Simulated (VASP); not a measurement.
Write the native input for VASP 6.6.1 that does the following.

```yaml
Task: single point
Functional: PBEsol
Potentials_or_basis: VASP PAW PBE potentials, release 64 (Pa, S)
Cutoff: 520 eV
k_mesh: 10 × 10 × 6
Occupations: gaussian, width 0.05 eV
Spin: collinear spin
Starting_moments: "[0.05, 0.05, 0.0] μB"
Dipole_correction: no
Further_INCAR_settings: ALGO = Normal; EDIFF = 1e-06; NBANDS = 27
```

The structure of Pa2S lies in POSCAR:

```
Pa2S
1.0
    3.4291624551      0.0000000000      0.0000000000
   -1.7145812275      2.9697417998      0.0000000000
    0.0000000000      0.0000000000      6.5734637988
Pa S
2 1
Direct
    0.3333333333      0.6666666667      0.2796492232
    0.6666666667      0.3333333333      0.7203507768
    0.0000000000      0.0000000000      0.0000000000
```

One way to write it, as run:

INCAR

```
PREC = Accurate ; ENCUT = 520
EDIFF = 1E-6 ; ISMEAR = 0
SIGMA = 0.05 ; LREAL = False
LASPH = True ; NELM = 150
ALGO = Normal ; ISIF = 2
LWAVE = False ; LCHARG = False
ISPIN = 2 ; MAGMOM = 0.05 0.05 0
LORBIT = 11 ; LMAXMIX = 6
GGA = PS ; NBANDS = 27
```

KPOINTS

```
Automatic mesh
0
Gamma
  10 10 6
```

Potentials or basis: VASP PAW PBE potentials, release 64 (Pa, S).

Command:

```console
$ cat potpaw_PBE.64/Pa/POTCAR potpaw_PBE.64/S/POTCAR > POTCAR
$ mpirun -np 1 vasp_std > vasp.out
```

Results of the run:

* Pressure: 2.1 GPa
* Largest force: 0.014 eV/Å
* Band gap on the k mesh: zero (filled and empty bands overlap)
* Net moment: 0.02 μB per cell
* Valence electrons inside the program's atomic spheres: Pa 10.85; S 3.75

Caveat: the PAW data sets were made with another functional, which shifts forces and pressure a little; spin-orbit coupling is left out, which moves the levels of the heavy elements.

It took 110 s on 1 thread of Intel(R) Xeon(R) 6975P-C (Granite Rapids), on a shared host, peak memory 0.36 GiB.
